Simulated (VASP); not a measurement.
# SiC (F-43m) in VASP: single point with PBE

Aim: the single point of SiC with PBE.

Program: VASP 6.6.1. These are calculated values, not measurements. Logs are shortened: lines on timing, memory, paths and dates and some standing lists are left out, and cuts for length are marked.

## 1. The cell of the first run

The structure is cubic, space group F-43m (No. 216). The conventional cell has a = 4.380 Å, b = 4.380 Å, c = 4.380 Å, α = 90.00°, β = 90.00°, γ = 90.00°. Si (site symmetry -43m) has 4 C at 1.90 Å within 2.5 Å. C (site symmetry -43m) has 4 Si at 1.90 Å within 2.5 Å.

## 2. Single point, PBE, non-collinear spin, zero start, spin-orbit coupling

INCAR reads:

```
SYSTEM = SiC
ALGO     = Normal         ! electronic algorithm
EDIFF    = 1E-6           ! SCF threshold, eV
ENCUT    = 600            ! plane-wave cutoff, eV
GGA      = PE             ! functional
GGA_COMPAT= .FALSE.      
ISIF     = 2              ! what is computed and relaxed
ISMEAR   = 0              ! smearing method
LASPH    = .TRUE.         ! aspherical terms in the spheres
LCHARG   = .FALSE.        ! write CHGCAR
LORBIT   = 11             ! projections on sites
LORBMOM  = .TRUE.       
LREAL    = .FALSE.        ! projectors in reciprocal space
LSORBIT  = .TRUE.         ! spin-orbit coupling
LWAVE    = .FALSE.        ! write WAVECAR
MAGMOM   = 0 0 0 0 0 0    ! initial moments
NBANDS   = 20             ! bands
NELM     = 200            ! most SCF steps
PREC     = Accurate       ! precision mode
SIGMA    = 0.02           ! smearing width, eV
```

KPOINTS reads:

```
k-points
0
G
  10 10 10
  0 0 0
```

POSCAR reads:

```
SiC
1.0
    0.0000000000      2.1898586776      2.1898586776
    2.1898586776      0.0000000000      2.1898586776
    2.1898586776      2.1898586776      0.0000000000
Si C
1 1
Direct
    0.0000000000      0.0000000000      0.0000000000
    0.2500000000      0.2500000000      0.2500000000
```

Potentials or basis: VASP PAW PBE potentials, release 64 (Si, C).

The run is started by

```bash
cat potpaw_PBE.64/Si/POTCAR potpaw_PBE.64/C/POTCAR > POTCAR
mpirun -np 1 vasp_ncl > vasp.out
```

OUTCAR:

```text
SYSTEM = SiC
   EDIFF = 1E-6
   ENCUT = 600
   GGA = PE
   ISIF = 2
   ISMEAR = 0
   LASPH = .TRUE.
   LORBIT = 11
   LREAL = .FALSE.
   LSORBIT = .TRUE.
   NELM = 200
   PREC = Accurate

 ion  position               nearest neighbor table
   1  0.000  0.000  0.000-   2 1.90   2 1.90   2 1.90   2 1.90
   2  0.250  0.250  0.250-   1 1.90   1 1.90   1 1.90   1 1.90

  LATTYP: Found a face centered cubic cell.
 ALAT       =     4.3797173552

  Lattice vectors:

 A1 = (   0.0000000000,   2.1898586776,   2.1898586776)
 A2 = (   2.1898586776,   0.0000000000,   2.1898586776)
 A3 = (   2.1898586776,   2.1898586776,   0.0000000000)

Analysis of symmetry for initial positions (statically):
=====================================================================
 Subroutine PRICEL returns:
 Original cell was already a primitive cell.

 Routine SETGRP: Setting up the symmetry group for a
 face centered cubic supercell.

 Subroutine GETGRP returns: Found 24 space group operations
 (whereof 24 operations were pure point group operations)
 out of a pool of 48 trial point group operations.

The static configuration has the point symmetry T_d .

Analysis of symmetry for dynamics (positions and initial velocities):
=====================================================================
 Subroutine PRICEL returns:
 Original cell was already a primitive cell.

 Routine SETGRP: Setting up the symmetry group for a
 face centered cubic supercell.

 Subroutine GETGRP returns: Found 24 space group operations
 (whereof 24 operations were pure point group operations)
 out of a pool of 48 trial point group operations.

The dynamic configuration has the point symmetry T_d .

Analysis of structural, dynamic, and magnetic symmetry:
=====================================================================
 Subroutine PRICEL returns:
 Original cell was already a primitive cell.

 Routine SETGRP: Setting up the symmetry group for a
 face centered cubic supercell.

 Subroutine GETGRP returns: Found 24 space group operations
 (whereof 24 operations were pure point group operations)
 out of a pool of 48 trial point group operations.

The overall configuration has the point symmetry T_d .

 Subroutine INISYM returns: Found 24 space group operations
 (whereof 24 operations are pure point group operations),
 and found     1 'primitive' translations

----------------------------------------------------------------------------------------

                                     Primitive cell

  volume of cell :      21.0029

  direct lattice vectors                    reciprocal lattice vectors
     0.000000000  2.189858678  2.189858678    -0.228325236  0.228325236  0.228325236
     2.189858678  0.000000000  2.189858678     0.228325236 -0.228325236  0.228325236
     2.189858678  2.189858678  0.000000000     0.228325236  0.228325236 -0.228325236

  length of vectors
     3.096927842  3.096927842  3.096927842     0.395470910  0.395470910  0.395470910

  position of ions in fractional coordinates (direct lattice)
     0.000000000  0.000000000  0.000000000
     0.250000000  0.250000000  0.250000000

  ion indices of the primitive-cell ions
   primitive index   ion index
                 1           1
                 2           2

----------------------------------------------------------------------------------------

 KPOINTS: k-points

Automatic generation of k-mesh.
 Grid dimensions read from file:
 generate k-points for:   10   10   10

 Generating k-lattice:

  Cartesian coordinates                     Fractional coordinates (reciprocal lattice)
    -0.022832524  0.022832524  0.022832524     0.100000000  0.000000000  0.000000000
     0.022832524 -0.022832524  0.022832524     0.000000000  0.100000000  0.000000000
     0.022832524  0.022832524 -0.022832524     0.000000000  0.000000000  0.100000000

  Length of vectors
     0.039547091  0.039547091  0.039547091
[... 83 lines left out ...]
   LEPSILON=     F    determine dielectric tensor
   LRPA    =     F    only Hartree local field effects (RPA)
 Gauss-broadening in eV      SIGMA  =   0.02
  energy-cutoff  :      600.00
  volume of cell :       21.00
 maximum number of plane-waves:      1450
 NGX is ok and might be reduce to    28

 number of electron       8.0000000 magnetization       0.0000000      0.0000000      0.0000000

 number of electron       8.0000000 magnetization      -0.0000000      0.0000000      0.0000000

 number of electron       8.0000000 magnetization       0.0000000     -0.0000000     -0.0000000

 Free energy of the ion-electron system (eV)
  ---------------------------------------------------
  ext. energy  EPLUGINS =         0.00000000
  ---------------------------------------------------
  free energy    TOTEN  =       -15.06233283 eV

  energy without entropy =      -15.06233283  energy(sigma->0) =      -15.06233283

 E-fermi :   8.0969     XC(G=0): -11.2911

 val. band max:        7.9444812020   @ k =   0.0000   0.0000   0.0000
 cond. band min:       9.3108528167   @ k =   0.5000   0.5000   0.0000
 fundamental gap:      1.3663716148
 Fermi energy:         8.0968583595

 k-point     1 :       0.0000    0.0000    0.0000
  band No.  band energies     occupation
      1      -7.3468      1.00000
      2      -7.3468      1.00000
      3       7.9302      1.00000
      4       7.9302      1.00000
      5       7.9445      1.00000
      6       7.9445      1.00000
[... 541 lines left out ...]
     19      21.9222      0.00000
     20      21.9261      0.00000

 [... further k-points ...]
[... 5 lines left out ...]
  --------------------------------------------------------------------------------------
  -------------------------------------------------------------------------------------
  Total       -0.0236247     -0.0236247     -0.0236247      0.0000000      0.0000000     -0.0000000
  in kB       -1.8021845     -1.8021845     -1.8021845      0.0000000      0.0000000     -0.0000000
  external PRESSURE =      -1.8021845 kB  Pullay stress =       0.0000000 kB

 VOLUME and BASIS-vectors are now :
 -----------------------------------------------------------------------------
  energy-cutoff  :      600.00
  volume of cell :       21.00
      direct lattice vectors                 reciprocal lattice vectors
     0.000000000  2.189858678  2.189858678    -0.228325236  0.228325236  0.228325236
     2.189858678  0.000000000  2.189858678     0.228325236 -0.228325236  0.228325236
     2.189858678  2.189858678  0.000000000     0.228325236  0.228325236 -0.228325236

 POSITION                                       TOTAL-FORCE (eV/Angst)
 -----------------------------------------------------------------------------------
      0.00000      0.00000      0.00000        -0.000000     -0.000000     -0.000000
      1.09493      1.09493      1.09493         0.000000      0.000000      0.000000
 -----------------------------------------------------------------------------------
    total drift:                               -0.000000     -0.000000     -0.000000

  FREE ENERGIE OF THE ION-ELECTRON SYSTEM (eV)
  ---------------------------------------------------
  free  energy   TOTEN  =       -15.0623328290 eV

  energy  without entropy=      -15.0623328290  energy(sigma->0) =      -15.06233283

 orbital moment (x)

 # of ion     p       tot
 --------------------------------
  1        -0.000  -0.000
  2        -0.000  -0.000
 --------------------------------
           -0.000  -0.000

 orbital moment (y)

 # of ion     p       tot
 --------------------------------
  1         0.000   0.000
  2         0.000   0.000
 --------------------------------
            0.000   0.000

 orbital moment (z)

 # of ion     p       tot
 --------------------------------
  1         0.000   0.000
  2        -0.000  -0.000
 --------------------------------
           -0.000  -0.000

 Spin-Orbit-Coupling matrix elements

 Ion:    1  E_soc:     -0.0002716
 l=   1
     0.0000000    -0.0000453    -0.0000453
    -0.0000453     0.0000000    -0.0000453
    -0.0000453    -0.0000453     0.0000000
 l=   2
     0.0000000     0.0000000     0.0000000     0.0000000     0.0000000
     0.0000000     0.0000000     0.0000000     0.0000000     0.0000000
     0.0000000     0.0000000     0.0000000     0.0000000     0.0000000
     0.0000000     0.0000000     0.0000000     0.0000000     0.0000000
     0.0000000     0.0000000     0.0000000     0.0000000     0.0000000
 l=   3
     0.0000000     0.0000000     0.0000000     0.0000000     0.0000000     0.0000000     0.0000000
     0.0000000     0.0000000     0.0000000     0.0000000     0.0000000     0.0000000     0.0000000
     0.0000000     0.0000000     0.0000000     0.0000000     0.0000000     0.0000000     0.0000000
     0.0000000     0.0000000     0.0000000     0.0000000     0.0000000     0.0000000     0.0000000
     0.0000000     0.0000000     0.0000000     0.0000000     0.0000000     0.0000000     0.0000000
     0.0000000     0.0000000     0.0000000     0.0000000     0.0000000     0.0000000     0.0000000
     0.0000000     0.0000000     0.0000000     0.0000000     0.0000000     0.0000000     0.0000000

 Ion:    2  E_soc:     -0.0000178
 l=   1
     0.0000000    -0.0000030    -0.0000030
    -0.0000030     0.0000000    -0.0000030
    -0.0000030    -0.0000030     0.0000000
 l=   2
     0.0000000     0.0000000     0.0000000     0.0000000     0.0000000
     0.0000000     0.0000000     0.0000000     0.0000000     0.0000000
     0.0000000     0.0000000     0.0000000     0.0000000     0.0000000
     0.0000000     0.0000000     0.0000000     0.0000000     0.0000000
     0.0000000     0.0000000     0.0000000     0.0000000     0.0000000
 l=   3
     0.0000000     0.0000000     0.0000000     0.0000000     0.0000000     0.0000000     0.0000000
     0.0000000     0.0000000     0.0000000     0.0000000     0.0000000     0.0000000     0.0000000
     0.0000000     0.0000000     0.0000000     0.0000000     0.0000000     0.0000000     0.0000000
     0.0000000     0.0000000     0.0000000     0.0000000     0.0000000     0.0000000     0.0000000
     0.0000000     0.0000000     0.0000000     0.0000000     0.0000000     0.0000000     0.0000000
     0.0000000     0.0000000     0.0000000     0.0000000     0.0000000     0.0000000     0.0000000
     0.0000000     0.0000000     0.0000000     0.0000000     0.0000000     0.0000000     0.0000000

 total charge

# of ion       s       p       d       tot
------------------------------------------
    1        0.706   0.961   0.000   1.667
    2        0.834   1.696   0.000   2.530
--------------------------------------------------
tot          1.540   2.656   0.000   4.197

 magnetization (x)

# of ion       s       p       d       tot
------------------------------------------
    1       -0.000  -0.000   0.000  -0.000
    2        0.000  -0.000   0.000   0.000
--------------------------------------------------
tot          0.000  -0.000   0.000  -0.000

 magnetization (y)

# of ion       s       p       d       tot
------------------------------------------
    1       -0.000  -0.000   0.000  -0.000
    2        0.000   0.000   0.000   0.000
--------------------------------------------------
tot         -0.000  -0.000   0.000  -0.000

 magnetization (z)

# of ion       s       p       d       tot
------------------------------------------
    1        0.000  -0.000   0.000  -0.000
    2        0.000  -0.000   0.000   0.000
--------------------------------------------------
tot          0.000  -0.000   0.000  -0.000
```

Run time: 78 s. Hardware: 1 thread of Intel Xeon 8481C, shared host; peak memory 0.27 GiB.

What came out:

```
Free energy                                           : -15.0623 eV
Pressure                                              : -0.2 GPa
Net moment                                            : 0.00 μB per cell
Valence electrons inside the program's atomic spheres : Si 1.67; C 2.53
```

Moments on the atoms (μB; x, y, z):
```
Si  0.00 0.00 0.00
C   0.00 0.00 0.00
```
